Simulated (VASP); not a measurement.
# Co (I4_1/amd) in VASP: single point with PBE

Aim: the single point of Co with PBE.

Program: VASP 6.6.1. These are calculated values, not measurements. Logs are shortened: lines on timing, memory, paths and dates and some standing lists are left out, and cuts for length are marked.

### 1 The cell of the first run

Symmetry: I4_1/amd, No. 141, tetragonal system. Conventional cell: a = 4.503 Å, b = 4.503 Å, c = 2.389 Å, α = 90.00°, β = 90.00°, γ = 90.00°. Within 3.1 Å of Co (site symmetry -4m2) lie 10 Co at 2.33 to 2.88 Å.

### 2 Single point, PBE, collinear spin, ferromagnetic start

Input file INCAR:

```
SYSTEM = Co
PREC = Accurate ; ENCUT = 690
EDIFF = 1E-6 ; ISMEAR = 0
SIGMA = 0.1 ; LREAL = .False.
LASPH = .True. ; NELM = 200
ALGO = Normal ; ISIF = 2
LWAVE = .False. ; LCHARG = .False.
ISPIN = 2 ; MAGMOM = 1.93 1.93
LORBIT = 11 ; LMAXMIX = 4
GGA = PE ; NBANDS = 28
GGA_COMPAT = .False.
```

Input file KPOINTS:

```
regular mesh
0
Gamma
  8 8 8
  0 0 0
```

Input file POSCAR:

```
Co
1.0
   -2.2516222384      2.2516222384      1.1942883479
    2.2516222384     -2.2516222384      1.1942883479
    2.2516222384      2.2516222384     -1.1942883479
Co
2
Direct
    0.0000000000      0.0000000000      0.0000000000
    0.7500000000      0.2500000000      0.5000000000
```

Potentials or basis: VASP PAW PBE potentials, release 64 (Co_sv).

Started as:

```sh
cat potpaw_PBE.64/Co_sv/POTCAR > POTCAR
mpirun -np 1 vasp_std > vasp.out
```

OUTCAR:

```text
SYSTEM = Co
   PREC = Accurate
   ENCUT = 690
   EDIFF = 1E-6
   ISMEAR = 0
   LREAL = .False.
   LASPH = .True.
   NELM = 200
   ISIF = 2
   ISPIN = 2
   LORBIT = 11
   GGA = PE

 ion  position               nearest neighbor table
   1  0.000  0.000  0.000-   2 2.33   2 2.33   2 2.33   2 2.33
   2  0.750  0.250  0.500-   1 2.33   1 2.33   1 2.33   1 2.33

  LATTYP: Found a body centered tetragonal cell.
 ALAT       =     4.5032444768
 C/A-ratio  =     0.5304123967

  Lattice vectors:

 A1 = (  -2.2516222384,   2.2516222384,   1.1942883479)
 A2 = (   2.2516222384,  -2.2516222384,   1.1942883479)
 A3 = (   2.2516222384,   2.2516222384,  -1.1942883479)

Analysis of symmetry for initial positions (statically):
=====================================================================
 Subroutine PRICEL returns:
 Original cell was already a primitive cell.

 Routine SETGRP: Setting up the symmetry group for a
 body centered tetragonal supercell.

 Subroutine GETGRP returns: Found 16 space group operations
 (whereof  8 operations were pure point group operations)
 out of a pool of 16 trial point group operations.

The static configuration has the point symmetry D_2d.
 The point group associated with its full space group is D_4h.

Analysis of symmetry for dynamics (positions and initial velocities):
=====================================================================
 Subroutine PRICEL returns:
 Original cell was already a primitive cell.

 Routine SETGRP: Setting up the symmetry group for a
 body centered tetragonal supercell.

 Subroutine GETGRP returns: Found 16 space group operations
 (whereof  8 operations were pure point group operations)
 out of a pool of 16 trial point group operations.

The dynamic configuration has the point symmetry D_2d.
 The point group associated with its full space group is D_4h.

Analysis of structural, dynamic, and magnetic symmetry:
=====================================================================
 Subroutine PRICEL returns:
 Original cell was already a primitive cell.

 Routine SETGRP: Setting up the symmetry group for a
 body centered tetragonal supercell.

 Subroutine GETGRP returns: Found 16 space group operations
 (whereof  8 operations were pure point group operations)
 out of a pool of 16 trial point group operations.

The overall configuration has the point symmetry D_2d.
 The point group associated with its full space group is D_4h.

 Subroutine INISYM returns: Found 16 space group operations
 (whereof  8 operations are pure point group operations),
 and found     1 'primitive' translations

[... 116 lines left out ...]
  Fermi-wavevector in a.u.,A,eV,Ry     =   1.833078  3.464016 45.717979  3.360177
  Thomas-Fermi vector in A             =   2.886984
   LORBIT       =     11    0 simple, 1 ext, 2 COOP (PROOUT), +10 PAW based schemes
   GGA     = PE    functional components
   LHFCALC =     F    Hartree Fock is set to
   AEXX    =    0.0000 exact exchange contribution
   IVDW    =     0    specifies the selected vdW correction
   LEPSILON=     F    determine dielectric tensor
   LRPA    =     F    only Hartree local field effects (RPA)
 spin polarized calculation
 Gauss-broadening in eV      SIGMA  =   0.10
  energy-cutoff  :      690.00
  volume of cell :       24.22
 maximum number of plane-waves:      1021
 NGX is ok and might be reduce to    30

 number of electron      34.0000033 magnetization       3.6160704

 Free energy of the ion-electron system (eV)
  ---------------------------------------------------
  ext. energy  EPLUGINS =         0.00000000
  ---------------------------------------------------
  free energy    TOTEN  =       -13.17574594 eV

  energy without entropy =      -13.16325596  energy(sigma->0) =      -13.16950095

 E-fermi :  10.6386     XC(G=0): -13.1608

 val. band max:       10.6366226054   @ k =   0.5000   0.5000   0.1250
 cond. band min:      10.6480314191   @ k =  -0.2500   0.1250  -0.0000
 fundamental gap:      0.0114088137
 Fermi energy:        10.6386151628

 spin component 1

 k-point     1 :       0.0000    0.0000    0.0000
  band No.  band energies     occupation
      1     -85.6889      1.00000
      2     -85.6033      1.00000
      3     -49.0460      1.00000
      4     -49.0460      1.00000
      5     -48.7669      1.00000
      6     -48.7669      1.00000
[... 733 lines left out ...]
     27      31.3614      0.00000
     28      31.7021      0.00000

 [... further k-points ...]

 spin component 2

 k-point     1 :       0.0000    0.0000    0.0000
  band No.  band energies     occupation
      1     -83.4742      1.00000
      2     -83.3826      1.00000
      3     -46.8910      1.00000
      4     -46.8910      1.00000
      5     -46.6070      1.00000
      6     -46.6026      1.00000
[... 733 lines left out ...]
     27      31.7898      0.00000
     28      31.9053      0.00000

 [... further k-points ...]

------------------------ aborting loop because EDIFF is reached ----------------------------------------

  FORCE on cell =-STRESS in cart. coord.  units (eV):
  Direction    XX          YY          ZZ          XY          YZ          ZX
  --------------------------------------------------------------------------------------
  -------------------------------------------------------------------------------------
  Total       -0.1756037     -0.1756037     -0.1796544      0.0000000      0.0000000      0.0000000
  in kB      -11.6167341    -11.6167341    -11.8847016      0.0000000      0.0000000      0.0000000
  external PRESSURE =     -11.7060566 kB  Pullay stress =       0.0000000 kB

 VOLUME and BASIS-vectors are now :
 -----------------------------------------------------------------------------
  energy-cutoff  :      690.00
  volume of cell :       24.22
      direct lattice vectors                 reciprocal lattice vectors
    -2.251622238  2.251622238  1.194288348     0.000000000  0.222062117  0.418659364
     2.251622238 -2.251622238  1.194288348     0.222062117  0.000000000  0.418659364
     2.251622238  2.251622238 -1.194288348     0.222062117  0.222062117  0.000000000

 POSITION                                       TOTAL-FORCE (eV/Angst)
 -----------------------------------------------------------------------------------
      0.00000      0.00000      0.00000        -0.000000      0.000000     -0.000000
     -0.00000      2.25162      0.59714         0.000000     -0.000000      0.000000
 -----------------------------------------------------------------------------------
    total drift:                                0.000000      0.000000      0.000000

  FREE ENERGIE OF THE ION-ELECTRON SYSTEM (eV)
  ---------------------------------------------------
  free  energy   TOTEN  =       -13.1757459388 eV

  energy  without entropy=      -13.1632559636  energy(sigma->0) =      -13.16950095

 total charge

# of ion       s       p       d       tot
------------------------------------------
    1        2.250   6.097   6.713  15.060
    2        2.250   6.097   6.713  15.060
--------------------------------------------------
tot          4.499  12.194  13.427  30.120

 magnetization (x)

# of ion       s       p       d       tot
------------------------------------------
    1        0.003  -0.003   1.828   1.828
    2        0.003  -0.003   1.828   1.828
--------------------------------------------------
tot          0.006  -0.006   3.656   3.656
```

stdout:

```text
POSCAR found type information on POSCAR Co
 POSCAR found :  1 types and       2 ions
 scaLAPACK will be used
 LDA part: xc-table for (Slater+PW92), standard interpolation
 POSCAR, INCAR and KPOINTS ok, starting setup
 FFT: planning ... GRIDC
 FFT: planning ... GRID_SOFT
 FFT: planning ... GRID
 WAVECAR not read
 entering main loop
```

Run time: 2.5 min. Hardware: 1 thread of Intel Xeon Platinum 8259CL at 2.50GHz (Skylake/Cascade Lake), shared host; peak memory 0.23 GiB.

What came out:

* Free energy: -13.1757 eV
* Pressure: -1.2 GPa
* Net moment: 3.62 μB per cell
* Site moments: Co +1.83 μB
* Valence electrons inside the program's atomic spheres: Co 15.06

Levels at points of the mesh, in eV from the Fermi level:
Spin up:
| k point | band 16 | band 17 | band 18 | band 19 | band 20 | band 21 | band 22 | band 23 |
| --- | --- | --- | --- | --- | --- | --- | --- | --- |
| (0.00, 0.00, 0.00) | -1.72 | -1.72 | -1.10 | -0.22 | 5.57 | 5.57 | 11.59 | 12.65 |
| (0.50, 0.00, 0.00) | -1.72 | -1.07 | -0.94 | 1.05 | 4.26 | 7.43 | 7.92 | 11.79 |
| (0.50, 0.50, 0.00) | -2.01 | -1.38 | -1.38 | -1.18 | -1.18 | 11.45 | 11.45 | 13.91 |
| (0.50, 0.50, 0.50) | -1.66 | -1.61 | -1.61 | -1.31 | -1.31 | 3.96 | 3.96 | 19.80 |
Spin down:
| k point | band 11 | band 12 | band 13 | band 14 | band 15 | band 16 | band 17 | band 18 | band 19 | band 20 |
| --- | --- | --- | --- | --- | --- | --- | --- | --- | --- | --- |
| (0.00, 0.00, 0.00) | -2.76 | -2.52 | -2.00 | 0.33 | 0.33 | 0.36 | 0.36 | 1.26 | 1.53 | 5.74 |
| (0.50, 0.00, 0.00) | -2.45 | -2.10 | -0.79 | -0.75 | -0.65 | 0.44 | 0.74 | 0.76 | 2.26 | 5.32 |
| (0.50, 0.50, 0.00) | -2.30 | -2.30 | -1.58 | -1.58 | -0.09 | -0.09 | 0.70 | 0.70 | 0.86 | 0.86 |
| (0.50, 0.50, 0.50) | -2.01 | -2.01 | -1.32 | -1.32 | -0.02 | -0.02 | 0.48 | 0.48 | 0.51 | 0.51 |

Caveat: the k points lie up to 0.37 Å⁻¹ apart.
